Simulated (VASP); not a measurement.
# KBe in VASP: single point with PBE+D3(BJ)

Aim: the single point of KBe with PBE+D3(BJ).

All numbers are computed with VASP 6.6.1; they aren't measurements. Logs are shortened: lines on timing, memory, paths and dates and some standing lists are left out, and cuts for length are marked.

**1. The cell of the first run**

The cell holds a sheet with vacuum, 4 atoms: a = 5.296 Å, b = 5.296 Å, c = 18.000 Å, α = 90.00°, β = 90.00°, γ = 120.00°.

**2. Single point, PBE+D3(BJ)**

INCAR reads:

```
PREC     = Accurate       # precision mode
ENCUT    = 520            # plane-wave cutoff, eV
EDIFF    = 1E-6           # SCF threshold, eV
ISMEAR   = 0              # smearing method
SIGMA    = 0.1            # smearing width, eV
LREAL    = False          # projectors in reciprocal space
LASPH    = True           # aspherical terms in the spheres
NELM     = 120            # most SCF steps
ALGO     = Normal         # electronic algorithm
ISIF     = 2              # what is computed and relaxed
LWAVE    = False          # write WAVECAR
LCHARG   = False          # write CHGCAR
LDIPOL   = True         
IDIPOL   = 3            
DIPOL    = 0.5 0.5 0.500
GGA      = PE             # functional
IVDW     = 12             # dispersion correction
NBANDS   = 19             # bands
GGA_COMPAT= False        
NELMDL   = -8
```

KPOINTS reads:

```
Automatic mesh
0
Gamma
  6 6 1
```

POSCAR reads:

```
KBe
1.0
    5.2963851900      0.0000000000      0.0000000000
   -2.6481925900      4.5868043400      0.0000000000
    0.0000000000      0.0000000000     18.0000000000
K Be
2 2
Direct
    0.3333333300      0.6666666700      0.3950000000
    0.6666666700      0.3333333300      0.6050000000
    0.0000000000      0.0000000000      0.3950000000
    0.3333333300      0.6666666700      0.6050000000
```

Potentials or basis: VASP PAW PBE potentials, release 64 (K_sv, Be).

Started as:

```console
> cat potpaw_PBE.64/K_sv/POTCAR potpaw_PBE.64/Be/POTCAR > POTCAR
> mpirun -np 1 vasp_std > vasp.out
```

OUTCAR:

```text
PREC = Accurate
   ENCUT = 520
   EDIFF = 1E-6
   ISMEAR = 0
   LREAL = False
   LASPH = True
   NELM = 120
   ISIF = 2
   GGA = PE
   IVDW = 12
   NELMDL = -8
 IVDW          = 12

 ion  position               nearest neighbor table
   1  0.333  0.667  0.395-   3 3.06   3 3.06   3 3.06
   2  0.667  0.333  0.605-   4 3.06   4 3.06   4 3.06
   3  0.000  0.000  0.395-   1 3.06   1 3.06   1 3.06
   4  0.333  0.667  0.605-   2 3.06   2 3.06   2 3.06

  LATTYP: Found a hexagonal cell.
 ALAT       =     5.2963851900
 C/A-ratio  =     3.3985443570

  Lattice vectors:

 A1 = (   5.2963851900,   0.0000000000,   0.0000000000)
 A2 = (  -2.6481925900,   4.5868043400,   0.0000000000)
 A3 = (   0.0000000000,   0.0000000000,  18.0000000000)

Analysis of symmetry for initial positions (statically):
=====================================================================
 Subroutine PRICEL returns:
 Original cell was already a primitive cell.

 Routine SETGRP: Setting up the symmetry group for a
 hexagonal supercell.

 Subroutine GETGRP returns: Found  6 space group operations
 (whereof  6 operations were pure point group operations)
 out of a pool of 24 trial point group operations.

The static configuration has the point symmetry C_3v.

Analysis of symmetry for dynamics (positions and initial velocities):
=====================================================================
 Subroutine PRICEL returns:
 Original cell was already a primitive cell.

 Routine SETGRP: Setting up the symmetry group for a
 hexagonal supercell.

 Subroutine GETGRP returns: Found  6 space group operations
 (whereof  6 operations were pure point group operations)
 out of a pool of 24 trial point group operations.

The dynamic configuration has the point symmetry C_3v.

 Subroutine INISYM returns: Found  6 space group operations
 (whereof  6 operations are pure point group operations),
 and found     1 'primitive' translations

----------------------------------------------------------------------------------------

                                     Primitive cell

  volume of cell :     437.2827

  direct lattice vectors                    reciprocal lattice vectors
     5.296385190  0.000000000  0.000000000     0.188808020  0.109008356  0.000000000
    -2.648192590  4.586804340  0.000000000     0.000000000  0.218016712  0.000000000
     0.000000000  0.000000000 18.000000000     0.000000000  0.000000000  0.055555556

  length of vectors
     5.296385190  5.296385376 18.000000000     0.218016719  0.218016712  0.055555556

  position of ions in fractional coordinates (direct lattice)
     0.333333330  0.666666670  0.395000000
     0.666666670  0.333333330  0.605000000
     0.000000000  0.000000000  0.395000000
     0.333333330  0.666666670  0.605000000

  ion indices of the primitive-cell ions
   primitive index   ion index
                 1           1
                 2           2
                 3           3
                 4           4

----------------------------------------------------------------------------------------

 KPOINTS: Automatic mesh

Automatic generation of k-mesh.
 Grid dimensions read from file:
 generate k-points for:    6    6    1

 Generating k-lattice:

  Cartesian coordinates                     Fractional coordinates (reciprocal lattice)
     0.031468003  0.018168059  0.000000000     0.166666667  0.000000000  0.000000000
     0.000000000  0.036336119  0.000000000     0.000000000  0.166666667  0.000000000
     0.000000000  0.000000000  0.055555556     0.000000000  0.000000000  1.000000000

  Length of vectors
     0.036336120  0.036336119  0.055555556

  Shift w.r.t. Gamma in fractional coordinates (k-lattice)
     0.000000000  0.000000000  0.000000000

 Subroutine IBZKPT returns following result:
 ===========================================

 Found      7 irreducible k-points:

 Following reciprocal coordinates:
            Coordinates               Weight
  0.000000  0.000000  0.000000      1.000000
  0.166667 -0.000000  0.000000      6.000000
  0.333333 -0.000000  0.000000      6.000000
  0.500000  0.000000  0.000000      3.000000
  0.166667  0.166667  0.000000      6.000000
  0.333333  0.166667  0.000000     12.000000
  0.333333  0.333333  0.000000      2.000000
   k-points           NKPTS =      7   k-points in BZ     NKDIM =      7   number of bands    NBANDS=     19
   number of dos      NEDOS =    301   number of ions     NIONS =      4
   total plane-waves  NPLWV = 224000
   dimension x,y,z NGX =    40 NGY =   40 NGZ =  140
   dimension x,y,z NGXF=    80 NGYF=   80 NGZF=  280
   ions per type =               2   2
   NGX,Y,Z   is equivalent  to a cutoff of  12.56, 12.56, 12.93 a.u.
   NGXF,Y,Z  is equivalent  to a cutoff of  25.11, 25.11, 25.86 a.u.
 SYSTEM =  unknown system
   PREC   = accura    normal or accurate (medium, high low for compatibility)
   ISTART =      0    job   : 0-new  1-cont  2-samecut
   ICHARG =      2    charge: 1-file 2-atom 10-const
   ISPIN  =      1    spin polarized calculation?
   LNONCOLLINEAR =      F non collinear calculations
   LSORBIT =      F    spin-orbit coupling
   LASPH  =      T    aspherical Exc in radial PAW
   ENCUT  =  520.0 eV  38.22 Ry    6.18 a.u.   9.85  9.85 33.47*2*pi/ulx,y,z
   NELM   =    120;   NELMIN=  2; NELMDL= -8     # of ELM steps
   EDIFF  = 0.1E-05   stopping-criterion for ELM
   LREAL  =      F    real-space projection
[... 7 lines left out ...]
   TEBEG  =    0.0;   TEEND  =   0.0 temperature during run
   PSTRESS=    0.0 pullay stress
   NELECT =      22.0000    total number of electrons
   NUPDOWN=      -1.0000    fix difference up-down
   EMIN   =  10.00;   EMAX   =-10.00  energy-range for DOS
   EFERMI =   0.00;   METHOD = LEGACY
   ISMEAR =     0;   SIGMA  =   0.10  broadening in eV -4-tet -1-fermi 0-gaus
   EFERMI_NEDOS =   21; number of points for ismear=-14 and -15
   IALGO  =     38    algorithm
   IMIX   =      4    mixing-type and parameters
     AMIX     =   0.40;   BMIX     =  1.00
     AMIX_MAG =   1.60;   BMIX_MAG =  1.00
  volume/ion in A,a.u.               =     109.32       737.73
  Fermi-wavevector in a.u.,A,eV,Ry     =   0.604359  1.142073  4.969525  0.365250
  Thomas-Fermi vector in A             =   1.657683
   LORBIT       =      0    0 simple, 1 ext, 2 COOP (PROOUT), +10 PAW based schemes
   GGA     = PE    functional components
   LHFCALC =     F    Hartree Fock is set to
   AEXX    =    0.0000 exact exchange contribution
   IVDW    =    12    specifies the selected vdW correction
   LEPSILON=     F    determine dielectric tensor
   LRPA    =     F    only Hartree local field effects (RPA)
 non-spin polarized calculation
 Gauss-broadening in eV      SIGMA  =   0.10
  energy-cutoff  :      520.00
  volume of cell :      437.28
 maximum number of plane-waves:     11795
 NGX is ok and might be reduce to    40
   NGX = 19   NGY = 19   NGZ = 67

 dipolmoment           0.000000      0.000000      0.001657 electrons x Angstroem

 number of electron      21.9999997 magnetization

 dipolmoment           0.000000      0.000000     -0.004628 electrons x Angstroem

 Free energy of the ion-electron system (eV)
  ---------------------------------------------------
  ext. energy  EPLUGINS =         0.00000000
  ---------------------------------------------------
  free energy    TOTEN  =        -3.01117018 eV

  energy without entropy =       -2.96648490  energy(sigma->0) =       -2.98882754

 E-fermi :  -1.6314     XC(G=0):  -3.1308

 val. band max:       -1.6445298038   @ k =   0.3333   0.1667   0.0000
 cond. band min:      -1.5837577446   @ k =   0.1667  -0.0000   0.0000
 fundamental gap:      0.0607720592
 Fermi energy:        -1.6313517189

 k-point     1 :       0.0000    0.0000    0.0000
  band No.  band energies     occupation
      1     -33.1217      2.00000
      2     -33.0957      2.00000
      3     -16.6474      2.00000
      4     -16.6205      2.00000
      5     -16.6205      2.00000
      6     -16.6132      2.00000
[... 11 lines left out ...]
     18       1.3337      0.00000
     19       1.6376      0.00000

 k-point     2 :       0.1667   -0.0000    0.0000
  band No.  band energies     occupation
      1     -33.1215      2.00000
      2     -33.0956      2.00000
      3     -16.6463      2.00000
      4     -16.6272      2.00000
      5     -16.6221      2.00000
      6     -16.6123      2.00000
[... 11 lines left out ...]
     18       1.3479      0.00000
     19       1.8806      0.00000

 k-point     3 :       0.3333   -0.0000    0.0000
  band No.  band energies     occupation
      1     -33.1213      2.00000
      2     -33.0953      2.00000
      3     -16.6444      2.00000
      4     -16.6390      2.00000
      5     -16.6253      2.00000
      6     -16.6142      2.00000
[... 11 lines left out ...]
     18       1.3889      0.00000
     19       1.8931      0.00000

 k-point     4 :       0.5000    0.0000    0.0000
  band No.  band energies     occupation
      1     -33.1211      2.00000
      2     -33.0952      2.00000
      3     -16.6451      2.00000
      4     -16.6434      2.00000
      5     -16.6269      2.00000
      6     -16.6188      2.00000
[... 11 lines left out ...]
     18       1.6766      0.00000
     19       1.9508      0.00000

 k-point     5 :       0.1667    0.1667    0.0000
  band No.  band energies     occupation
      1     -33.1213      2.00000
      2     -33.0954      2.00000
      3     -16.6448      2.00000
      4     -16.6351      2.00000
      5     -16.6258      2.00000
      6     -16.6122      2.00000
[... 11 lines left out ...]
     18       1.3867      0.00000
     19       2.0912      0.00000

 k-point     6 :       0.3333    0.1667    0.0000
  band No.  band energies     occupation
      1     -33.1211      2.00000
      2     -33.0952      2.00000
      3     -16.6435      2.00000
      4     -16.6420      2.00000
      5     -16.6300      2.00000
      6     -16.6165      2.00000
[... 11 lines left out ...]
     18       1.6845      0.00000
     19       1.8982      0.00000

 k-point     7 :       0.3333    0.3333    0.0000
  band No.  band energies     occupation
      1     -33.1211      2.00000
      2     -33.0951      2.00000
      3     -16.6424      2.00000
      4     -16.6408      2.00000
      5     -16.6355      2.00000
      6     -16.6152      2.00000
[... 11 lines left out ...]
     18       1.9374      0.00000
     19       2.0549      0.00000

------------------------ aborting loop because EDIFF is reached ----------------------------------------

 vacuum level on the upper side and lower side of the slab       (xc-potential included)        -0.264        -0.228

 Edisp (eV)   -0.30537

 E8    (eV) :    -0.1491

  FORCE on cell =-STRESS in cart. coord.  units (eV):
  Direction    XX          YY          ZZ          XY          YZ          ZX
  --------------------------------------------------------------------------------------
  -------------------------------------------------------------------------------------
  Total       2.08217     2.08217    -1.37919     0.00000     0.00000     0.00000
  in kB       7.62895     7.62895    -5.05328     0.00000     0.00000     0.00000
  external pressure =        3.40 kB  Pullay stress =        0.00 kB

 VOLUME and BASIS-vectors are now :
 -----------------------------------------------------------------------------
  energy-cutoff  :      520.00
  volume of cell :      437.28
      direct lattice vectors                 reciprocal lattice vectors
     5.296385190  0.000000000  0.000000000     0.188808020  0.109008356  0.000000000
    -2.648192590  4.586804340  0.000000000     0.000000000  0.218016712  0.000000000
     0.000000000  0.000000000 18.000000000     0.000000000  0.000000000  0.055555556

 POSITION                                       TOTAL-FORCE (eV/Angst)
 -----------------------------------------------------------------------------------
     -0.00000      3.05787      7.11000         0.000000     -0.000000      0.046523
      2.64819      1.52893     10.89000         0.000000     -0.000000     -0.143873
      0.00000      0.00000      7.11000        -0.000000      0.000000      0.313332
     -0.00000      3.05787     10.89000        -0.000000     -0.000000     -0.215981
 -----------------------------------------------------------------------------------
    total drift:                                0.000000     -0.000001      0.000011

  FREE ENERGIE OF THE ION-ELECTRON SYSTEM (eV)
  ---------------------------------------------------
  free  energy   TOTEN  =        -3.3165387200 eV

  energy  without entropy=       -3.2718534363  energy(sigma->0) =       -3.29419608

 vacuum level on the upper side and lower side of the slab         0.873         0.912
```

Wall time 1.8 min (1 thread of Intel Xeon 8481C, shared host); peak memory 0.5 GiB.

Results:

- Free energy: -3.3165 eV
- Largest force: 0.313 eV/Å
- Band gap on the k mesh: zero (bands 11 and 12 overlap by 0.24 eV)
- Dispersion energy per atom: -0.076 eV

Forces in eV/Å, atoms in the order of the input:
```
K    0.000  0.000  0.047
K    0.000  0.000 -0.144
Be   0.000  0.000  0.313
Be   0.000  0.000 -0.216
```

Levels at points of the mesh, in eV from the Fermi level:
```tsv
k point	band 7	band 8	band 9	band 10	band 11	band 12	band 13	band 14	band 15	band 16
(0.00, 0.00, 0.00)	-14.97	-14.97	-3.56	-2.93	-0.03	0.96	0.96	1.00	1.14	1.14
(0.50, 0.00, 0.00)	-14.98	-14.97	-2.66	-2.45	-0.44	-0.14	0.71	1.10	1.14	1.50
```

The gap in the log of VASP goes by the Fermi energy; the results here count the filled bands.